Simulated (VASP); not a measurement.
# Yb (Fm-3m) in VASP: notebook, part 2 of 2

VASP 6.6.1. Earlier steps stand in the parts before.

### 4 Single point, PBEsol, collinear spin, ferromagnetic start

Input file INCAR:

```
PREC     = Accurate       # precision mode
ENCUT    = 520            # plane-wave cutoff, eV
EDIFF    = 1E-7           # SCF threshold, eV
ISMEAR   = -1             # smearing method
SIGMA    = 0.05           # smearing width, eV
LREAL    = False          # projectors in reciprocal space
LASPH    = True           # aspherical terms in the spheres
NELM     = 150            # most SCF steps
ALGO     = Normal         # electronic algorithm
ISIF     = 2              # what is computed and relaxed
LWAVE    = False          # write WAVECAR
LCHARG   = False          # write CHGCAR
ISPIN    = 2              # spin polarisation
MAGMOM   = 0.5            # initial moments
LORBIT   = 11             # projections on sites
NUPDOWN  = 0.5            # fixed moment
LMAXMIX  = 6              # l up to which the mixer works
GGA      = PS             # functional
NBANDS   = 22             # bands
```

Input file KPOINTS:

```
regular mesh
0
Gamma
  7 7 7
```

Input file POSCAR:

```
Yb
1.0
    0.0000000000      2.7431000000      2.7431000000
    2.7431000000      0.0000000000      2.7431000000
    2.7431000000      2.7431000000      0.0000000000
Yb
1
Direct
    0.0000000000      0.0000000000      0.0000000000
```

Potentials or basis: VASP PAW PBE potentials, release 64 (Yb).

Launch:

```
cat potpaw_PBE.64/Yb/POTCAR > POTCAR
mpirun -np 1 vasp_std > vasp.out
```

OUTCAR:

```text
PREC = Accurate
   ENCUT = 520
   EDIFF = 1E-7
   ISMEAR = -1
   LREAL = False
   LASPH = True
   NELM = 150
   ISIF = 2
   ISPIN = 2
   LORBIT = 11
   NUPDOWN = 0.5
   GGA = PS

 ion  position               nearest neighbor table
   1  0.000  0.000  0.000-

  LATTYP: Found a face centered cubic cell.
 ALAT       =     5.4862000000

  Lattice vectors:

 A1 = (   0.0000000000,   2.7431000000,   2.7431000000)
 A2 = (   2.7431000000,   0.0000000000,   2.7431000000)
 A3 = (   2.7431000000,   2.7431000000,   0.0000000000)

Analysis of symmetry for initial positions (statically):
=====================================================================
 Subroutine PRICEL returns:
 Original cell was already a primitive cell.

 Routine SETGRP: Setting up the symmetry group for a
 face centered cubic supercell.

 Subroutine GETGRP returns: Found 48 space group operations
 (whereof 48 operations were pure point group operations)
 out of a pool of 48 trial point group operations.

The static configuration has the point symmetry O_h .

Analysis of symmetry for dynamics (positions and initial velocities):
=====================================================================
 Subroutine PRICEL returns:
 Original cell was already a primitive cell.

 Routine SETGRP: Setting up the symmetry group for a
 face centered cubic supercell.

 Subroutine GETGRP returns: Found 48 space group operations
 (whereof 48 operations were pure point group operations)
 out of a pool of 48 trial point group operations.

The dynamic configuration has the point symmetry O_h .

Analysis of structural, dynamic, and magnetic symmetry:
=====================================================================
 Subroutine PRICEL returns:
 Original cell was already a primitive cell.

 Routine SETGRP: Setting up the symmetry group for a
 face centered cubic supercell.

 Subroutine GETGRP returns: Found 48 space group operations
 (whereof 48 operations were pure point group operations)
 out of a pool of 48 trial point group operations.

The overall configuration has the point symmetry O_h .

 Subroutine INISYM returns: Found 48 space group operations
 (whereof 48 operations are pure point group operations),
 and found     1 'primitive' translations

----------------------------------------------------------------------------------------

                                     Primitive cell

  volume of cell :      41.2814

  direct lattice vectors                    reciprocal lattice vectors
     0.000000000  2.743100000  2.743100000    -0.182275528  0.182275528  0.182275528
     2.743100000  0.000000000  2.743100000     0.182275528 -0.182275528  0.182275528
     2.743100000  2.743100000  0.000000000     0.182275528  0.182275528 -0.182275528

  length of vectors
     3.879329223  3.879329223  3.879329223     0.315710475  0.315710475  0.315710475

  position of ions in fractional coordinates (direct lattice)
     0.000000000  0.000000000  0.000000000

  ion indices of the primitive-cell ions
   primitive index   ion index
                 1           1

[... 49 lines left out ...]
   number of dos      NEDOS =    301   number of ions     NIONS =      1
   total plane-waves  NPLWV =  27000
   dimension x,y,z NGX =    30 NGY =   30 NGZ =   30
   dimension x,y,z NGXF=    60 NGYF=   60 NGZF=   60
   ions per type =               1
   NGX,Y,Z   is equivalent  to a cutoff of  12.86, 12.86, 12.86 a.u.
   NGXF,Y,Z  is equivalent  to a cutoff of  25.71, 25.71, 25.71 a.u.
 SYSTEM =  unknown system
   PREC   = accura    normal or accurate (medium, high low for compatibility)
   ISTART =      0    job   : 0-new  1-cont  2-samecut
   ICHARG =      2    charge: 1-file 2-atom 10-const
   ISPIN  =      2    spin polarized calculation?
   LNONCOLLINEAR =      F non collinear calculations
   LSORBIT =      F    spin-orbit coupling
   LASPH  =      T    aspherical Exc in radial PAW
   ENCUT  =  520.0 eV  38.22 Ry    6.18 a.u.   7.21  7.21  7.21*2*pi/ulx,y,z
   NELM   =    150;   NELMIN=  2; NELMDL= -5     # of ELM steps
   EDIFF  = 0.1E-06   stopping-criterion for ELM
   LREAL  =      F    real-space projection
   EDIFFG = 0.1E-05   stopping-criterion for IOM
   NSW    =      0    number of steps for IOM
   IBRION =     -1    ionic relax: 0-MD 1-quasi-New 2-CG
   NFREE  =      0    steps in history (QN), initial steepest desc. (CG)
   ISIF   =      2    stress and relaxation
   ISYM   =      2    0-nonsym 1-usesym 2-fastsym
   POTIM  = 0.5000    time-step for ionic-motion
   TEBEG  =    0.0;   TEEND  =   0.0 temperature during run
   PSTRESS=    0.0 pullay stress
   NELECT =      24.0000    total number of electrons
   NUPDOWN=       0.5000    fix difference up-down
   EMIN   =  10.00;   EMAX   =-10.00  energy-range for DOS
   EFERMI =   0.00;   METHOD = LEGACY
   ISMEAR =    -1;   SIGMA  =   0.05  broadening in eV -4-tet -1-fermi 0-gaus
   EFERMI_NEDOS =   21; number of points for ismear=-14 and -15
   IALGO  =     38    algorithm
   IMIX   =      4    mixing-type and parameters
     AMIX     =   0.40;   BMIX     =  1.00
     AMIX_MAG =   1.60;   BMIX_MAG =  1.00
  volume/ion in A,a.u.               =      41.28       278.58
  Fermi-wavevector in a.u.,A,eV,Ry     =   1.366345  2.582017 25.400687  1.866898
  Thomas-Fermi vector in A             =   2.492493
   LORBIT       =     11    0 simple, 1 ext, 2 COOP (PROOUT), +10 PAW based schemes
   GGA     = PS    functional components
   LHFCALC =     F    Hartree Fock is set to
   AEXX    =    0.0000 exact exchange contribution
   IVDW    =     0    specifies the selected vdW correction
   LEPSILON=     F    determine dielectric tensor
   LRPA    =     F    only Hartree local field effects (RPA)
 spin polarized calculation
  energy-cutoff  :      520.00
  volume of cell :       41.28
 maximum number of plane-waves:      1139
 NGX is ok and might be reduce to    30

 number of electron      23.9999992 magnetization       0.5000000

 Free energy of the ion-electron system (eV)
  ---------------------------------------------------
  ext. energy  EPLUGINS =         0.00000000
  ---------------------------------------------------
  free energy    TOTEN  =        -3.75903894 eV

  energy without entropy =       -3.71810109  energy(sigma->0) =       -3.73857001

 E-fermi :   0.7549     XC(G=0):  -8.9715

 val. band max:        1.1854777845   @ k =   0.4286   0.0000   0.0000
 cond. band min:       0.8366914620   @ k =  -0.4286   0.2857   0.0000
 fundamental gap:     -0.3487863225
 Fermi energy:         1.1965210517

 spin component 1

 k-point     1 :       0.0000    0.0000    0.0000
  band No.  band energies     occupation
      1     -50.9986      1.00000
      2     -23.2219      1.00000
      3     -23.2219      1.00000
      4     -23.2219      1.00000
      5      -3.9933      1.00000
      6       0.3448      1.00000
[... 489 lines left out ...]
     21      14.0795      0.00000
     22      16.0690      0.00000
 Fermi energy:         0.7549274068

 spin component 2

 k-point     1 :       0.0000    0.0000    0.0000
  band No.  band energies     occupation
      1     -50.9053      1.00000
      2     -23.1308      1.00000
      3     -23.1308      1.00000
      4     -23.1308      1.00000
      5      -3.6515      1.00000
      6       0.4565      0.99745
[... 489 lines left out ...]
     21      14.4206      0.00000
     22      16.3941      0.00000

------------------------ aborting loop because EDIFF is reached ----------------------------------------

  FORCE on cell =-STRESS in cart. coord.  units (eV):
  Direction    XX          YY          ZZ          XY          YZ          ZX
  --------------------------------------------------------------------------------------
  -------------------------------------------------------------------------------------
  Total       -0.9544994     -0.9544994     -0.9544994     -0.0000000     -0.0000000     -0.0000000
  in kB      -37.0451467    -37.0451467    -37.0451467     -0.0000000     -0.0000000     -0.0000000
  external PRESSURE =     -37.0451467 kB  Pullay stress =       0.0000000 kB

 VOLUME and BASIS-vectors are now :
 -----------------------------------------------------------------------------
  energy-cutoff  :      520.00
  volume of cell :       41.28
      direct lattice vectors                 reciprocal lattice vectors
     0.000000000  2.743100000  2.743100000    -0.182275528  0.182275528  0.182275528
     2.743100000  0.000000000  2.743100000     0.182275528 -0.182275528  0.182275528
     2.743100000  2.743100000  0.000000000     0.182275528  0.182275528 -0.182275528

 POSITION                                       TOTAL-FORCE (eV/Angst)
 -----------------------------------------------------------------------------------
      0.00000      0.00000      0.00000         0.000000     -0.000000     -0.000000
 -----------------------------------------------------------------------------------
    total drift:                               -0.000000     -0.000000     -0.000000

  FREE ENERGIE OF THE ION-ELECTRON SYSTEM (eV)
  ---------------------------------------------------
  free  energy   TOTEN  =        -3.7590389432 eV

  energy  without entropy=       -3.7181010868  energy(sigma->0) =       -3.73857001

 total charge

# of ion       s       p       d       f       tot
--------------------------------------------------
    1        2.213   5.978   0.218  13.614  22.023

 magnetization (x)

# of ion       s       p       d       f       tot
--------------------------------------------------
    1        0.003   0.035   0.063   0.137   0.238
```

Wall time 5 min (1 thread of Oxide Virtual Turin-like, shared host); peak memory 0.18 GiB.

What came out:

```yaml
Free_energy: -3.7590 eV
Pressure: -3.7 GPa
Net_moment: 0.50 μB per cell
Site_moments: Yb +0.24 μB
Valence_electrons_inside_the_program's_atomic_spheres: Yb 22.02
```

Caveat: the cell stands under tension; the PAW data sets were made with another functional, which shifts forces and pressure a little; spin-orbit coupling is left out, which moves the levels of the heavy elements; the total moment is fixed, so each spin has its own Fermi level and the state may be an excited one.

### 5 Single point, PBEsol, collinear spin, ferromagnetic start

Input file INCAR:

```
ALGO     = Normal         # electronic algorithm
EDIFF    = 1E-6           # SCF threshold, eV
ENCUT    = 520            # plane-wave cutoff, eV
GGA      = PS             # functional
ISIF     = 2              # what is computed and relaxed
ISMEAR   = -1             # smearing method
ISPIN    = 2              # spin polarisation
LASPH    = True           # aspherical terms in the spheres
LCHARG   = False          # write CHGCAR
LMAXMIX  = 6              # l up to which the mixer works
LORBIT   = 11             # projections on sites
LREAL    = False          # projectors in reciprocal space
LWAVE    = False          # write WAVECAR
MAGMOM   = 0.8            # initial moments
NBANDS   = 22             # bands
NELM     = 150            # most SCF steps
NUPDOWN  = 0.8            # fixed moment
PREC     = Accurate       # precision mode
SIGMA    = 0.05           # smearing width, eV
```

Input file KPOINTS:

```
k-points
0
Gamma
  7 7 7
```

POSCAR is that of step 4.

Launch:

```
cat potpaw_PBE.64/Yb/POTCAR > POTCAR
mpirun -np 1 vasp_std > vasp.out
```

Wall time 3.8 min (1 thread of Oxide Virtual Turin-like, shared host); peak memory 0.18 GiB.

The run converged. Its results:

```
Free energy                                           : -3.6762 eV
Pressure                                              : -3.4 GPa
Net moment                                            : 0.80 μB per cell
Site moments                                          : Yb +0.38 μB
Valence electrons inside the program's atomic spheres : Yb 22.01
```

Caveat: the cell stands under tension; the PAW data sets were made with another functional, which shifts forces and pressure a little; spin-orbit coupling is left out, which moves the levels of the heavy elements; the total moment is fixed, so each spin has its own Fermi level and the state may be an excited one. The state reached can hang on the start; a lower one may exist.

### 6 Summary

| spin | fixed moment (μB) | pressure (GPa) | moment (μB) |
| --- | --- | --- | --- |
| collinear, zero start | 0.0 | -2.0 | 0.00 |
| collinear, ferromagnetic start | 0.2 | -3.6 | 0.20 |
| collinear, ferromagnetic start | 0.5 | -3.7 | 0.50 |
| collinear, ferromagnetic start | 0.8 | -3.4 | 0.80 |

Alike in all rows: task single point; level PBEsol; potentials or basis VASP PAW PBE potentials, release 64 (Yb); cell as given; k mesh 7 × 7 × 7; cutoff (eV) 520; smearing fermi-dirac 0.05 eV.

Caveats: the PAW data sets were made with another functional, which shifts forces and pressure a little; spin-orbit coupling is left out, which moves the levels of the heavy elements; the cell stands under tension (at least some runs); the total moment is fixed, so each spin has its own Fermi level and the state may be an excited one (at least some runs); the total moment is fixed, so each spin has its own Fermi level (at least some runs).

Absolute energies hang on the potentials; compare differences alone.
